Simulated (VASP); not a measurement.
Crystal: Be3Te2S.

```
Be Te S
1.0
     3.03752   -5.25527    0.00000
     3.03752    5.25527    0.00000
    -0.02298    0.00000    3.46578
Be Te S
3 2 1
Direct
  0.00000 0.50000 0.50000
  0.50000 0.00000 0.50000
  0.50000 0.50000 0.50000
  0.66800 0.33200 0.00000
  0.33200 0.66800 0.00000
  0.00000 0.00000 0.00000
```

The cell was generated, and may not be a known phase.

```yaml
Program: VASP 6.6.1
Task: relaxation of cell and atoms
Functional: PBE
Potentials_or_basis: VASP PAW PBE potentials, release 64 (Be, Te, S)
Cutoff: 600 eV
k_mesh: 2 × 2 × 4
Occupations: gaussian, width 0.15 eV
Spin: no spin polarisation
```

At the start: pressure 5.8 GPa; volume 18.44 Å³/atom.

Task: How do energy, volume and symmetry change on relaxing?

Result: Over 7 steps the energy falls by 47.8 meV/atom and the volume is 20.76 Å³/atom (+12.6 %); space group P6/mmm (No. 191, to 0.1 Å) before and after.

The path:
| step | energy change (eV) | largest force (eV/Å) | pressure (GPa) | volume (Å³) |
| --- | --- | --- | --- | --- |
| 1 | 0.0000 | 0.1251 | 5.76 | 110.65 |
| 2 | -0.2267 | 0.0243 | 0.25 | 121.59 |
| 3 | -0.2325 | 0.0061 | -0.83 | 124.57 |
| 4 | -0.2329 | 0.0092 | -0.63 | 124.00 |
| 5 | -0.2801 | 0.0099 | -0.32 | 124.40 |
| 6 | -0.2848 | 0.0224 | 0.06 | 124.63 |
| 7 | -0.2868 | 0.0174 | -0.13 | 124.54 |

Final structure:
```yaml
crystal:
  lattice:
    - [3.24486, -5.57743, -0.00094]
    - [3.24486, 5.57743, -0.00094]
    - [-0.02560, 0.00000, 3.44081]
  atoms:
    - { symbol: Be, position: [0.00000, 0.50000, 0.50000] }
    - { symbol: Be, position: [0.50000, 0.00000, 0.50000] }
    - { symbol: Be, position: [0.50000, 0.50000, 0.50000] }
    - { symbol: Te, position: [0.66712, 0.33288, 0.00000] }
    - { symbol: Te, position: [0.33288, 0.66712, 0.00000] }
    - { symbol: S, position: [0.00000, 0.00000, 0.00000] }
```

Caveat: the k points lie up to 0.56 Å⁻¹ apart in the final cell, too coarse for converged energies and pressures of a metal.

Cost: the PBE cell relaxation behind this (6 atoms in its input) took 2.4 min of wall time on one MPI rank of Intel Xeon (Emerald Rapids). Launch command: `mpirun -np 1 vasp_std > vasp.out`. The host was shared, so the time is rough.
